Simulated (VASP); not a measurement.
# HfC (P-6m2) in VASP: notebook

Runs on HfC. Level: PBEsol. Tasks: single point.

All numbers are computed with VASP 6.6.1; they aren't measurements. Logs are shortened: lines on timing, memory, paths and dates and some standing lists are left out, and cuts for length are marked.

## (1) The cell of the first run

It takes space group P-6m2 (No. 187, hexagonal). The conventional cell has a = 3.155 Å, b = 3.155 Å, c = 2.855 Å, α = 90.00°, β = 90.00°, γ = 120.00°. Within 3.2 Å of Hf (site symmetry -6m2) lie 6 C at 2.31 Å and 8 Hf at 2.85 to 3.16 Å. C (site symmetry -6m2) has 6 Hf at 2.31 Å and 8 C at 2.85 to 3.16 Å within 3.2 Å.

## (2) Single point, PBEsol (12.31 Å³/atom)

The input, INCAR:

```
SYSTEM = HfC
  PREC = Accurate
  ENCUT = 520
  EDIFF = 1E-6
  ISMEAR = 0
  SIGMA = 0.05
  LREAL = .False.
  LASPH = .True.
  NELM = 60
  ALGO = Normal
  ISIF = 2
  LWAVE = .False.
  LCHARG = .True.
  GGA = PS
  LELF = .True.
  LVHAR = .True.
  NBANDS = 14
```

The input, KPOINTS:

```
regular mesh
0
Gamma
  12 12 10
  0 0 0
```

The input, POSCAR:

```
HfC
1.0
    3.1554584380      0.0000000000      0.0000000000
   -1.5777292190      2.7327071679      0.0000000000
    0.0000000000      0.0000000000      2.8549429319
Hf C
1 1
Direct
    0.0000000000      0.0000000000      0.0000000000
    0.6666666667      0.3333333333      0.5000000000
```

Potentials or basis: VASP PAW PBE potentials, release 64 (Hf_pv, C).

Run with:

```sh
$ cat potpaw_PBE.64/Hf_pv/POTCAR potpaw_PBE.64/C/POTCAR > POTCAR
$ mpirun -np 1 vasp_std > vasp.out
```

OUTCAR:

```text
SYSTEM = HfC
   PREC = Accurate
   ENCUT = 520
   EDIFF = 1E-6
   ISMEAR = 0
   LREAL = .False.
   LASPH = .True.
   NELM = 60
   ISIF = 2
   GGA = PS

 ion  position               nearest neighbor table
   1  0.000  0.000  0.000-   2 2.31   2 2.31   2 2.31   2 2.31   2 2.31   2 2.31
   2  0.667  0.333  0.500-   1 2.31   1 2.31   1 2.31   1 2.31   1 2.31   1 2.31

  LATTYP: Found a hexagonal cell.
 ALAT       =     3.1554584380
 C/A-ratio  =     0.9047632818

  Lattice vectors:

 A1 = (   3.1554584380,   0.0000000000,   0.0000000000)
 A2 = (  -1.5777292190,   2.7327071679,   0.0000000000)
 A3 = (   0.0000000000,   0.0000000000,   2.8549429319)

Analysis of symmetry for initial positions (statically):
=====================================================================
 Subroutine PRICEL returns:
 Original cell was already a primitive cell.

 Routine SETGRP: Setting up the symmetry group for a
 hexagonal supercell.

 Subroutine GETGRP returns: Found 12 space group operations
 (whereof 12 operations were pure point group operations)
 out of a pool of 24 trial point group operations.

The static configuration has the point symmetry D_3h.

Analysis of symmetry for dynamics (positions and initial velocities):
=====================================================================
 Subroutine PRICEL returns:
 Original cell was already a primitive cell.

 Routine SETGRP: Setting up the symmetry group for a
 hexagonal supercell.

 Subroutine GETGRP returns: Found 12 space group operations
 (whereof 12 operations were pure point group operations)
 out of a pool of 24 trial point group operations.

The dynamic configuration has the point symmetry D_3h.

 Subroutine INISYM returns: Found 12 space group operations
 (whereof 12 operations are pure point group operations),
 and found     1 'primitive' translations

----------------------------------------------------------------------------------------

                                     Primitive cell

  volume of cell :      24.6180

  direct lattice vectors                    reciprocal lattice vectors
     3.155458438  0.000000000  0.000000000     0.316911162  0.182968745  0.000000000
    -1.577729219  2.732707168  0.000000000     0.000000000  0.365937489  0.000000000
     0.000000000  0.000000000  2.854942932     0.000000000  0.000000000  0.350269699

  length of vectors
     3.155458438  3.155458438  2.854942932     0.365937489  0.365937489  0.350269699

  position of ions in fractional coordinates (direct lattice)
     0.000000000  0.000000000  0.000000000
     0.666666667  0.333333333  0.500000000

  ion indices of the primitive-cell ions
   primitive index   ion index
                 1           1
                 2           2

----------------------------------------------------------------------------------------

 KPOINTS: regular mesh

Automatic generation of k-mesh.
 Grid dimensions read from file:
 generate k-points for:   12   12   10

 Generating k-lattice:

  Cartesian coordinates                     Fractional coordinates (reciprocal lattice)
     0.026409263  0.015247395  0.000000000     0.083333333  0.000000000  0.000000000
     0.000000000  0.030494791  0.000000000     0.000000000  0.083333333  0.000000000
     0.000000000  0.000000000  0.035026970     0.000000000  0.000000000  0.100000000

  Length of vectors
     0.030494791  0.030494791  0.035026970

  Shift w.r.t. Gamma in fractional coordinates (k-lattice)
     0.000000000  0.000000000  0.000000000

 Subroutine IBZKPT returns following result:
 ===========================================

 Found    114 irreducible k-points:

 Following reciprocal coordinates:
            Coordinates               Weight
  0.000000  0.000000  0.000000      1.000000
  0.083333  0.000000  0.000000      6.000000
  0.166667 -0.000000  0.000000      6.000000
  0.250000  0.000000  0.000000      6.000000
  0.333333 -0.000000  0.000000      6.000000
  0.416667  0.000000  0.000000      6.000000
[... 16 lines left out ...]
  0.250000  0.000000  0.100000     12.000000
  0.333333 -0.000000  0.100000     12.000000
 [... further k-points ...]
   k-points           NKPTS =    114   k-points in BZ     NKDIM =    114   number of bands    NBANDS=     14
   number of dos      NEDOS =    301   number of ions     NIONS =      2
   total plane-waves  NPLWV =  13824
   dimension x,y,z NGX =    24 NGY =   24 NGZ =   24
   dimension x,y,z NGXF=    48 NGYF=   48 NGZF=   48
   ions per type =               1   1
   NGX,Y,Z   is equivalent  to a cutoff of  12.64, 12.64, 13.98 a.u.
   NGXF,Y,Z  is equivalent  to a cutoff of  25.29, 25.29, 27.95 a.u.
 SYSTEM =  HfC
   PREC   = accura    normal or accurate (medium, high low for compatibility)
   ISTART =      0    job   : 0-new  1-cont  2-samecut
   ICHARG =      2    charge: 1-file 2-atom 10-const
   ISPIN  =      1    spin polarized calculation?
   LNONCOLLINEAR =      F non collinear calculations
   LSORBIT =      F    spin-orbit coupling
   LASPH  =      T    aspherical Exc in radial PAW
   ENCUT  =  520.0 eV  38.22 Ry    6.18 a.u.   5.87  5.87  5.31*2*pi/ulx,y,z
   NELM   =     60;   NELMIN=  2; NELMDL= -5     # of ELM steps
   EDIFF  = 0.1E-05   stopping-criterion for ELM
   LREAL  =      F    real-space projection
   EDIFFG = 0.1E-04   stopping-criterion for IOM
   NSW    =      0    number of steps for IOM
   IBRION =     -1    ionic relax: 0-MD 1-quasi-New 2-CG
   NFREE  =      0    steps in history (QN), initial steepest desc. (CG)
   ISIF   =      2    stress and relaxation
   ISYM   =      2    0-nonsym 1-usesym 2-fastsym
   POTIM  = 0.5000    time-step for ionic-motion
   TEBEG  =    0.0;   TEEND  =   0.0 temperature during run
   PSTRESS=    0.0 pullay stress
   NELECT =      14.0000    total number of electrons
   NUPDOWN=      -1.0000    fix difference up-down
   EMIN   =  10.00;   EMAX   =-10.00  energy-range for DOS
   EFERMI =   0.00;   METHOD = LEGACY
   ISMEAR =     0;   SIGMA  =   0.05  broadening in eV -4-tet -1-fermi 0-gaus
   EFERMI_NEDOS =   21; number of points for ismear=-14 and -15
   IALGO  =     38    algorithm
   IMIX   =      4    mixing-type and parameters
     AMIX     =   0.40;   BMIX     =  1.00
     AMIX_MAG =   1.60;   BMIX_MAG =  1.00
  volume/ion in A,a.u.               =      12.31        83.07
  Fermi-wavevector in a.u.,A,eV,Ry     =   1.356334  2.563099 25.029832  1.839641
  Thomas-Fermi vector in A             =   2.483346
   LORBIT       =      0    0 simple, 1 ext, 2 COOP (PROOUT), +10 PAW based schemes
   GGA     = PS    functional components
   LHFCALC =     F    Hartree Fock is set to
   AEXX    =    0.0000 exact exchange contribution
   IVDW    =     0    specifies the selected vdW correction
   LEPSILON=     F    determine dielectric tensor
   LRPA    =     F    only Hartree local field effects (RPA)
 non-spin polarized calculation
 Gauss-broadening in eV      SIGMA  =   0.05
  energy-cutoff  :      520.00
  volume of cell :       24.62
 maximum number of plane-waves:       678
 NGX is ok and might be reduce to    24

 number of electron      13.9999999 magnetization

 Free energy of the ion-electron system (eV)
  ---------------------------------------------------
  ext. energy  EPLUGINS =         0.00000000
  ---------------------------------------------------
  free energy    TOTEN  =       -20.60564487 eV

  energy without entropy =      -20.60505539  energy(sigma->0) =      -20.60535013

 E-fermi :   5.8483     XC(G=0): -12.4671

 val. band max:        5.8074188922   @ k =   0.4167   0.0000   0.1000
 cond. band min:       5.8735980220   @ k =   0.5000   0.0000   0.1000
 fundamental gap:      0.0661791297
 Fermi energy:         5.8482677250

 k-point     1 :       0.0000    0.0000    0.0000
  band No.  band energies     occupation
      1     -23.5458      2.00000
      2     -23.5458      2.00000
      3     -23.1234      2.00000
      4      -6.3429      2.00000
      5       4.1860      2.00000
      6       4.1860      2.00000
      7       4.5172      2.00000
      8       7.6438      0.00000
      9      11.2605      0.00000
     10      12.5782      0.00000
     11      12.5782      0.00000
     12      13.0858      0.00000
     13      13.0858      0.00000
     14      19.8420      0.00000

 k-point     2 :       0.0833    0.0000    0.0000
  band No.  band energies     occupation
      1     -23.6021      2.00000
      2     -23.5580      2.00000
      3     -23.1169      2.00000
      4      -6.1823      2.00000
      5       3.7993      2.00000
      6       4.3162      2.00000
      7       4.6635      2.00000
      8       7.3968      0.00000
      9      11.7872      0.00000
     10      12.5159      0.00000
     11      12.7583      0.00000
     12      12.8527      0.00000
     13      13.0059      0.00000
     14      19.8207      0.00000

 k-point     3 :       0.1667   -0.0000    0.0000
  band No.  band energies     occupation
      1     -23.7525      2.00000
      2     -23.5912      2.00000
      3     -23.0990      2.00000
      4      -5.7323      2.00000
      5       3.0067      2.00000
      6       4.6800      2.00000
      7       4.9477      2.00000
      8       6.8322      0.00000
      9      11.9391      0.00000
     10      12.3509      0.00000
     11      12.8230      0.00000
     12      13.1428      0.00000
     13      13.4556      0.00000
     14      19.7593      0.00000
[... 324 lines left out ...]
 k-point    23 :       0.2500    0.0000    0.1000
  band No.  band energies     occupation
      1     -23.9355      2.00000
      2     -23.6232      2.00000
      3     -23.1977      2.00000
      4      -4.9046      2.00000
      5       2.2892      2.00000
      6       4.9590      2.00000
      7       5.1603      2.00000
      8       6.1583      0.00000
      9      10.9395      0.00000
     10      11.4633      0.00000
     11      13.6740      0.00000
     12      13.8722      0.00000
     13      15.1982      0.00000
     14      19.5742      0.00000

 k-point    24 :       0.3333   -0.0000    0.1000
  band No.  band energies     occupation
      1     -24.1250      2.00000
      2     -23.6672      2.00000
      3     -23.1706      2.00000
      4      -4.2465      2.00000
      5       1.5694      2.00000
      6       4.8734      2.00000
      7       5.5533      2.00000
      8       5.9190      0.04537
      9      11.1558      0.00000
     10      11.5099      0.00000
     11      13.6181      0.00000
     12      13.7883      0.00000
     13      16.3580      0.00000
     14      19.7863      0.00000

 [... further k-points ...]

------------------------ aborting loop because EDIFF is reached ----------------------------------------

  FORCE on cell =-STRESS in cart. coord.  units (eV):
  Direction    XX          YY          ZZ          XY          YZ          ZX
  --------------------------------------------------------------------------------------
  -------------------------------------------------------------------------------------
  Total        1.3885274      1.3885274      1.2571601      0.0000000      0.0000000      0.0000000
  in kB       90.3674561     90.3674561     81.8178712      0.0000000      0.0000000      0.0000000
  external PRESSURE =      87.5175945 kB  Pullay stress =       0.0000000 kB

 VOLUME and BASIS-vectors are now :
 -----------------------------------------------------------------------------
  energy-cutoff  :      520.00
  volume of cell :       24.62
      direct lattice vectors                 reciprocal lattice vectors
     3.155458438  0.000000000  0.000000000     0.316911162  0.182968745  0.000000000
    -1.577729219  2.732707168  0.000000000     0.000000000  0.365937489  0.000000000
     0.000000000  0.000000000  2.854942932     0.000000000  0.000000000  0.350269699

 POSITION                                       TOTAL-FORCE (eV/Angst)
 -----------------------------------------------------------------------------------
      0.00000      0.00000      0.00000         0.000000      0.000000      0.000000
      1.57773      0.91090      1.42747         0.000000      0.000000      0.000000
 -----------------------------------------------------------------------------------
    total drift:                               -0.000000      0.000000      0.000000

  FREE ENERGIE OF THE ION-ELECTRON SYSTEM (eV)
  ---------------------------------------------------
  free  energy   TOTEN  =       -20.6056448718 eV

  energy  without entropy=      -20.6050553895  energy(sigma->0) =      -20.60535013
```

It took 20 s on 1 thread of Intel Xeon Platinum 8259CL at 2.50GHz (Skylake/Cascade Lake), shared host; peak memory 0.17 GiB.

Results:

* Free energy: -20.6056 eV
* Pressure: 8.8 GPa
* Band gap on the k mesh: zero (bands 7 and 8 overlap by 0.25 eV)

Stress tensor (GPa, compression positive):
```
9.04 0.00 0.00
0.00 9.04 0.00
0.00 0.00 8.18
```

Levels at points of the mesh, in eV from the Fermi level:
```csv
k point,band 3,band 4,band 5,band 6,band 7,band 8,band 9,band 10,band 11,band 12
"(0.00, 0.00, 0.00)",-28.97,-12.19,-1.66,-1.66,-1.33,1.80,5.41,6.73,6.73,7.24
"(0.50, 0.00, 0.00)",-28.87,-9.42,-4.99,-0.96,-0.59,0.42,5.89,6.32,6.84,8.66
"(0.00, 0.00, 0.50)",-29.27,-8.35,-6.31,-0.44,-0.44,2.21,2.21,5.62,5.62,6.47
"(0.50, 0.00, 0.50)",-29.43,-9.33,-4.13,-2.44,-2.32,1.92,7.06,7.71,8.62,10.43
```

Caveat: the cell stands under pressure; the PAW data sets were made with another functional, which shifts forces and pressure a little; spin-orbit coupling is left out, which moves the levels of the heavy elements.

(Part 1 of 2 ends here.)

The gap in the log of VASP goes by the Fermi energy; the results here count the filled bands.